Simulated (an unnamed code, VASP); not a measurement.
## Two plane-wave programs on MoSeS

```
S Mo Se
1.0
     3.22749    0.00000    0.00000
    -1.61375    2.79509    0.00000
     0.00000    0.00000   24.32000
S Mo Se
1 1 1
Direct
  0.33333 0.66667 0.55828
  0.66667 0.33333 0.62011
  0.33333 0.66667 0.68892
```

Alike in both runs: task single point; functional LDA; k mesh 12 × 12 × 1; occupations gaussian, width 0.04 eV; no spin polarisation.

|  | VASP | unnamed code |
| --- | --- | --- |
| version | VASP 6.6.1 | unnamed code |
| potentials or method | VASP PAW LDA potentials, release 64 (S, Mo_sv, Se), cutoff 400 eV | scalar-relativistic, plane waves, PAW |
| valence electrons in the cell | 26 | 36 |

|  | VASP | unnamed code | unnamed code less VASP |
| --- | --- | --- | --- |
| gap on the k mesh at the Fermi level (eV) | 1.52 | 1.51 | -0.007 |
| least direct gap on the mesh (eV) | 1.60 | 1.59 | -0.004 |
| rms of the force components (eV/Å) | 0.034 | 0.008 | -0.0260 |

The unnamed code warns that its potentials were made for another functional, while VASP's fit it. LDA's correlation is that of Perdew and Zunger in VASP and of Perdew and Wang (1992) in the unnamed code. Atom by atom the forces differ by 0.033 eV/Å (rms over components). VASP's potentials hold 26 valence electrons a cell and the unnamed code's 36, so a difference there can come from the potentials and not from the codes. The unnamed code's warnings: xc potential rough in thin density.

How long it took:

|  | VASP | unnamed code |
| --- | --- | --- |
| wall time | not given | 3.5 s |
| run on | 1 core | 2 threads |
| processor | AMD EPYC 7R13 | Intel Xeon 6975P-C (Granite Rapids) |
| launch command | `mpirun -np 1 vasp_std > vasp.out` | `dft run input.yaml --threads 2 --pin off --max-ram 5120MiB --backend cpu --events-out ev --progress --plain --runs-dir out` |

Each run was timed once on a host shared with other jobs, which can slow it. A run may also have computed things that aren't shown. The unnamed code was a development build. These times show the scale of the cost.
